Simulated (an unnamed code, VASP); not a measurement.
## Two plane-wave programs on ZnSn2N2

The input INCAR:

```
PREC     = Accurate       # precision mode
ENCUT    = 600            # plane-wave cutoff, eV
EDIFF    = 1E-6           # SCF threshold, eV
ISMEAR   = 0              # smearing method
SIGMA    = 0.1            # smearing width, eV
LREAL    = F              # projectors in reciprocal space
LASPH    = T              # aspherical terms in the spheres
NELM     = 80             # most SCF steps
ALGO     = Normal         # electronic algorithm
ISIF     = 3              # what is computed and relaxed
LWAVE    = F              # write WAVECAR
LCHARG   = F              # write CHGCAR
GGA      = PE             # functional
IBRION   = 2              # ionic algorithm
NSW      = 90             # ionic steps
EDIFFG   = -0.04          # ionic threshold
```

Contents of KPOINTS:

```
Automatic mesh
0
Gamma
  6 6 4
```

File POSCAR:

```
ZnSn2N2
1.0
    4.2894403500      0.0000000000      0.0000000000
   -2.1447201700      3.7147643100      0.0000000000
    0.0000000000      0.0000000000      6.2751781600
Zn Sn N
1 2 2
Direct
    0.0000000000      0.0000000000      0.0000000000
    0.3333333300      0.6666666700      0.5000000000
    0.6666666700      0.3333333300      0.5000000000
    0.3333333300      0.6666666700      0.0000000000
    0.6666666700      0.3333333300      0.0000000000
```

Input for the unnamed code:

```yaml
crystal:
  lattice:
    - [4.28944035, 0.0, 0.0]
    - [-2.14472017, 3.71476431, 0.0]
    - [0.0, 0.0, 6.27517816]
  atoms:
    - { symbol: Zn, position: [0.0, 0.0, 0.0] }
    - { symbol: Sn, position: [0.33333333, 0.66666667, 0.5] }
    - { symbol: Sn, position: [0.66666667, 0.33333333, 0.5] }
    - { symbol: "N", position: [0.33333333, 0.66666667, 0.0] }
    - { symbol: "N", position: [0.66666667, 0.33333333, 0.0] }
basis:
  ecutwfc: 420
kpoints:
  mp_grid: { grid: [6, 6, 4] }
hamiltonian:
  xc: pbe
scf:
  occupations: { method: gaussian, width: 0.1 }
  lower_state_search: "off"
output:
  forces: true
  stress: true
  eigenvalues: true
relax:
  adjacent_minimum: "off"
  f_tol: 0.04
  max_steps: 70
  cell: { stress_tol: 0.4 }
```

Alike in both runs: task relaxation of cell and atoms; functional PBE; k mesh 6 × 6 × 4; occupations gaussian, width 0.1 eV; no spin polarisation.

|  | VASP | unnamed code |
| --- | --- | --- |
| version | VASP 6.6.1 | unnamed code |
| potentials or method | VASP PAW PBE potentials, release 64 (Zn, Sn_d, N) | scalar-relativistic, plane waves, PAW |
| plane-wave cutoff (eV) | 600 | 420 |
| valence electrons in the cell | 50 | 50 |

|  | VASP | unnamed code | unnamed code less VASP |
| --- | --- | --- | --- |
| gap on the k mesh at the Fermi level, each at its own relaxed structure (eV) | none | none | - |
| relaxed volume (Å³/atom) | 17.30 | 17.35 | +0.047 |
| relaxed length of the cell vector where the two differ most in proportion (Å) | 4.543 | 4.522 | -0.0213 |

A gap of «none» marks a metal or a gap that the smearing closes.

How long it took:

- unnamed code: 69 s of wall time on 1 thread of an Arm Neoverse V1, started by `dft run input.yaml --threads 1 --pin off --max-ram 2560MiB --backend cpu --events-out ev --progress --plain --runs-dir out`.

Each time is that of a single run on a host shared with other jobs, which can slow it. The unnamed code's time covers its whole relaxation, of 12 steps. The unnamed code was a development build. These times show the scale of the cost.
